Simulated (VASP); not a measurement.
# TiN (Fm-3m) in VASP: a series of runs

TiN is run at these levels: PBEsol; tasks: single point.

All numbers are computed with VASP 6.6.1; they aren't measurements. Logs are shortened: lines on timing, memory, paths and dates and some standing lists are left out, and cuts for length are marked.

### 1 The cell of the first run

Symmetry: Fm-3m, No. 225, cubic system. Conventional cell: a = 4.366 Å, b = 4.366 Å, c = 4.366 Å, α = 90.00°, β = 90.00°, γ = 90.00°. Within 2.9 Å of Ti (site symmetry m-3m) lie 6 N at 2.18 Å. N (site symmetry m-3m) has 6 Ti at 2.18 Å within 2.9 Å.

### 2 Single point, PBEsol, collinear spin (10.40 Å³/atom)

Input file INCAR:

```
PREC = Accurate
ENCUT = 520
EDIFF = 1E-6
ISMEAR = 0
SIGMA = 0.15
LREAL = F
LASPH = T
NELM = 150
ALGO = Normal
ISIF = 2
LWAVE = F
LCHARG = F
ISPIN = 2
MAGMOM = 0.75 0
LORBIT = 11
NUPDOWN = 0.75
LMAXMIX = 4
GGA = PS
NBANDS = 20
```

Input file KPOINTS:

```
regular mesh
0
Gamma
  20 20 20
```

Input file POSCAR:

```
TiN
1.0
    0.0000000000      2.1828557250      2.1828557250
    2.1828557250      0.0000000000      2.1828557250
    2.1828557250      2.1828557250      0.0000000000
Ti N
1 1
Direct
    0.0000000000      0.0000000000      0.0000000000
    0.5000000000      0.5000000000      0.5000000000
```

Potentials or basis: VASP PAW PBE potentials, release 64 (Ti_sv, N).

Run with:

```bash
$ cat potpaw_PBE.64/Ti_sv/POTCAR potpaw_PBE.64/N/POTCAR > POTCAR
$ mpirun -np 1 vasp_std > vasp.out
```

OUTCAR:

```text
PREC = Accurate
   ENCUT = 520
   EDIFF = 1E-6
   ISMEAR = 0
   LREAL = F
   LASPH = T
   NELM = 150
   ISIF = 2
   ISPIN = 2
   LORBIT = 11
   NUPDOWN = 0.75
   GGA = PS

 ion  position               nearest neighbor table
   1  0.000  0.000  0.000-   2 2.18   2 2.18   2 2.18   2 2.18   2 2.18   2 2.18
   2  0.500  0.500  0.500-   1 2.18   1 2.18   1 2.18   1 2.18   1 2.18   1 2.18

  LATTYP: Found a face centered cubic cell.
 ALAT       =     4.3657114500

  Lattice vectors:

 A1 = (   0.0000000000,   2.1828557250,   2.1828557250)
 A2 = (   2.1828557250,   0.0000000000,   2.1828557250)
 A3 = (   2.1828557250,   2.1828557250,   0.0000000000)

Analysis of symmetry for initial positions (statically):
=====================================================================
 Subroutine PRICEL returns:
 Original cell was already a primitive cell.

 Routine SETGRP: Setting up the symmetry group for a
 face centered cubic supercell.

 Subroutine GETGRP returns: Found 48 space group operations
 (whereof 48 operations were pure point group operations)
 out of a pool of 48 trial point group operations.

The static configuration has the point symmetry O_h .

Analysis of symmetry for dynamics (positions and initial velocities):
=====================================================================
 Subroutine PRICEL returns:
 Original cell was already a primitive cell.

 Routine SETGRP: Setting up the symmetry group for a
 face centered cubic supercell.

 Subroutine GETGRP returns: Found 48 space group operations
 (whereof 48 operations were pure point group operations)
 out of a pool of 48 trial point group operations.

The dynamic configuration has the point symmetry O_h .

Analysis of structural, dynamic, and magnetic symmetry:
=====================================================================
 Subroutine PRICEL returns:
 Original cell was already a primitive cell.

 Routine SETGRP: Setting up the symmetry group for a
 face centered cubic supercell.

 Subroutine GETGRP returns: Found 48 space group operations
 (whereof 48 operations were pure point group operations)
 out of a pool of 48 trial point group operations.

The overall configuration has the point symmetry O_h .

 Subroutine INISYM returns: Found 48 space group operations
 (whereof 48 operations are pure point group operations),
 and found     1 'primitive' translations

[... 106 lines left out ...]
   NUPDOWN=       0.7500    fix difference up-down
   EMIN   =  10.00;   EMAX   =-10.00  energy-range for DOS
   EFERMI =   0.00;   METHOD = LEGACY
   ISMEAR =     0;   SIGMA  =   0.15  broadening in eV -4-tet -1-fermi 0-gaus
   EFERMI_NEDOS =   21; number of points for ismear=-14 and -15
   IALGO  =     38    algorithm
   IMIX   =      4    mixing-type and parameters
     AMIX     =   0.40;   BMIX     =  1.00
     AMIX_MAG =   1.60;   BMIX_MAG =  1.00
  volume/ion in A,a.u.               =      10.40        70.19
  Fermi-wavevector in a.u.,A,eV,Ry     =   1.530580  2.892377 31.874041  2.342676
  Thomas-Fermi vector in A             =   2.638043
   LORBIT       =     11    0 simple, 1 ext, 2 COOP (PROOUT), +10 PAW based schemes
   GGA     = PS    functional components
   LHFCALC =     F    Hartree Fock is set to
   AEXX    =    0.0000 exact exchange contribution
   IVDW    =     0    specifies the selected vdW correction
   LEPSILON=     F    determine dielectric tensor
   LRPA    =     F    only Hartree local field effects (RPA)
 spin polarized calculation
 Gauss-broadening in eV      SIGMA  =   0.15
  energy-cutoff  :      520.00
  volume of cell :       20.80
 maximum number of plane-waves:       571
   NGX = 11   NGY = 11   NGZ = 11

 number of electron      16.9999995 magnetization       0.7499999

 Free energy of the ion-electron system (eV)
  ---------------------------------------------------
  ext. energy  EPLUGINS =         0.00000000
  ---------------------------------------------------
  free energy    TOTEN  =       -20.38454054 eV

  energy without entropy =      -20.37412109  energy(sigma->0) =      -20.37933081

 E-fermi :   9.3399     XC(G=0): -12.7314

 val. band max:       10.5864343035   @ k =  -0.3000   0.3500   0.0500
 cond. band min:       9.3597420541   @ k =   0.4500   0.3000   0.0500
 fundamental gap:     -1.2266922494
 Fermi energy:        10.5864914056

 spin component 1

 k-point     1 :       0.0000    0.0000    0.0000
  band No.  band energies     occupation
      1     -47.7358      1.00000
      2     -23.8752      1.00000
      3     -23.8752      1.00000
      4     -23.8752      1.00000
      5      -6.3945      1.00000
      6       8.2446      1.00000
[... 541 lines left out ...]
     19      32.1982      0.00000
     20      33.9153      0.00000

 [... further k-points ...]

 spin component 2

 k-point     1 :       0.0000    0.0000    0.0000
  band No.  band energies     occupation
      1     -47.1707      1.00000
      2     -23.3072      1.00000
      3     -23.3072      1.00000
      4     -23.3072      1.00000
      5      -6.2462      1.00000
      6       8.3287      1.00000
[... 541 lines left out ...]
     19      32.5484      0.00000
     20      34.2663      0.00000

 [... further k-points ...]
[... 5 lines left out ...]
  --------------------------------------------------------------------------------------
  -------------------------------------------------------------------------------------
  Total       -2.9137732     -2.9137732     -2.9137732      0.0000000     -0.0000000     -0.0000000
  in kB     -224.4198292   -224.4198292   -224.4198292      0.0000000     -0.0000000     -0.0000000
  external PRESSURE =    -224.4198292 kB  Pullay stress =       0.0000000 kB

 VOLUME and BASIS-vectors are now :
 -----------------------------------------------------------------------------
  energy-cutoff  :      520.00
  volume of cell :       20.80
      direct lattice vectors                 reciprocal lattice vectors
     0.000000000  2.182855725  2.182855725    -0.229057740  0.229057740  0.229057740
     2.182855725  0.000000000  2.182855725     0.229057740 -0.229057740  0.229057740
     2.182855725  2.182855725  0.000000000     0.229057740  0.229057740 -0.229057740

 POSITION                                       TOTAL-FORCE (eV/Angst)
 -----------------------------------------------------------------------------------
      0.00000      0.00000      0.00000         0.000000      0.000000     -0.000000
      2.18286      2.18286      2.18286        -0.000000     -0.000000      0.000000
 -----------------------------------------------------------------------------------
    total drift:                                0.000000     -0.000000     -0.000000

  FREE ENERGIE OF THE ION-ELECTRON SYSTEM (eV)
  ---------------------------------------------------
  free  energy   TOTEN  =       -20.3845405392 eV

  energy  without entropy=      -20.3741210857  energy(sigma->0) =      -20.37933081

 total charge

# of ion       s       p       d       tot
------------------------------------------
    1        2.168   6.187   1.897  10.252
    2        1.234   2.442   0.000   3.676
--------------------------------------------------
tot          3.402   8.629   1.897  13.928

 magnetization (x)

# of ion       s       p       d       tot
------------------------------------------
    1        0.005   0.004   0.572   0.581
    2       -0.001   0.026   0.000   0.025
--------------------------------------------------
tot          0.004   0.030   0.572   0.607
```

stdout:

```text
POSCAR found type information on POSCAR TiN
 POSCAR found :  2 types and       2 ions
 scaLAPACK will be used
 -----------------------------------------------------------------------------
|                                                                             |
|                                                                             |
|     You enforced a specific xc type in the INCAR file but a different       |
|     I HOPE YOU KNOW WHAT YOU ARE DOING!                                     |
|                                                                             |
 -----------------------------------------------------------------------------

 LDA part: xc-table for (Slater+PW92), standard interpolation
 POSCAR, INCAR and KPOINTS ok, starting setup
 FFT: planning ... GRIDC
 FFT: planning ... GRID_SOFT
 FFT: planning ... GRID
 WAVECAR not read
 entering main loop
```

Wall time 2.4 min (1 thread of AMD EPYC 9R45 (Zen 5), shared host); peak memory 0.24 GiB.

Results:

* Free energy: -20.3845 eV
* Pressure: -22.4 GPa
* Net moment: 0.75 μB per cell
* Site moments: Ti +0.58; N +0.03 μB
* Valence electrons inside the program's atomic spheres: Ti 10.25; N 3.68

Caveat: the cell stands under tension; the PAW data sets were made with another functional, which shifts forces and pressure a little; the total moment is fixed, so each spin has its own Fermi level and the state may be an excited one.

### 3 Single point, PBEsol, collinear spin (10.40 Å³/atom)

Input file INCAR:

```
SYSTEM = TiN
PREC = Accurate
ENCUT = 520
EDIFF = 1E-7
ISMEAR = 0
SIGMA = 0.15
LREAL = .FALSE.
LASPH = .TRUE.
NELM = 150
ALGO = Normal
ISIF = 2
LWAVE = .FALSE.
LCHARG = .FALSE.
ISPIN = 2
MAGMOM = 0.375 0
LORBIT = 11
NUPDOWN = 0.375
LMAXMIX = 4
GGA = PS
NBANDS = 20
```

Input file KPOINTS:

```
Automatic mesh
0
G
  20 20 20
  0 0 0
```

POSCAR is that of step 2.

Potentials or basis: VASP PAW PBE potentials, release 64 (Ti_sv, N).

Run with:

```bash
$ cat potpaw_PBE.64/Ti_sv/POTCAR potpaw_PBE.64/N/POTCAR > POTCAR
$ mpirun -np 1 vasp_std > vasp.out
```

Wall time 2.5 min (1 thread of AMD EPYC 9R45 (Zen 5), shared host); peak memory 0.24 GiB.

It converged, with:

```
Free energy                                           : -20.5416 eV
Pressure                                              : -25.3 GPa
Net moment                                            : 0.38 μB per cell
Site moments                                          : Ti +0.29; N +0.01 μB
Valence electrons inside the program's atomic spheres : Ti 10.24; N 3.67
```

Caveat: the cell stands under tension; the PAW data sets were made with another functional, which shifts forces and pressure a little; the total moment is fixed, so each spin has its own Fermi level and the state may be an excited one.
